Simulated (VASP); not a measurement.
## Au: relaxation of cell and atoms with r2SCAN

Au:

```
CELL_PARAMETERS angstrom
-1.64090 1.64090 1.64090
1.64090 -1.64090 1.64090
1.64090 1.64090 -1.64090
ATOMIC_POSITIONS crystal
Au 0.00000 0.00000 0.00000
```

This isn't the form of Au at room conditions, which is fcc.

```json
{
 "Program": "VASP 6.6.1",
 "Task": "relaxation of cell and atoms",
 "Functional": "r2SCAN",
 "Potentials or basis": "VASP PAW PBE potentials, release 64 (Au)",
 "Cutoff": "550 eV",
 "k mesh": "9 × 9 × 9",
 "Occupations": "fermi-dirac, width 0.1 eV",
 "Spin": "no spin polarisation",
 "Dipole correction": "no",
 "Further INCAR settings": "ALGO = Normal; EDIFF = 1e-07; IBRION = 2; EDIFFG = -0.02; NSW = 50; ISIF = 3"
}
```

- Relaxed volume: 17.70 Å³/atom
- Relaxed cell: a = 2.844 Å, b = 2.844 Å, c = 2.844 Å, α = 109.47°, β = 109.47°, γ = 109.47°
- Space group after relaxing (to 0.1 Å): Im-3m (No. 229)
- Energy gained by relaxing: 0.0 meV/atom
- Ionic steps: 3
- Pressure after relaxing: 0.0 GPa
- Band gap on the k mesh: zero (an odd number of electrons rules out a gap without spin polarisation)

Final structure:
```
Au
1.0
    -1.64185    1.64185    1.64185
     1.64185   -1.64185    1.64185
     1.64185    1.64185   -1.64185
Au
1
Direct
  0.00000 0.00000 0.00000
```

Levels at points of the mesh, in eV from the Fermi level:
```tsv
k point	band 4	band 5	band 6	band 7	band 8	band 9
(0.00, 0.00, 0.00)	-4.78	-2.92	-2.92	17.54	17.54	17.54
```

Wall time 91 s on 1 thread of Intel(R) Xeon(R) Processor (Emerald Rapids), with other jobs on the host, peak memory 0.15 GiB.

Caveat: the PAW data sets were made with another functional, which shifts forces and pressure a little; spin-orbit coupling is left out, which moves the levels of the heavy elements.
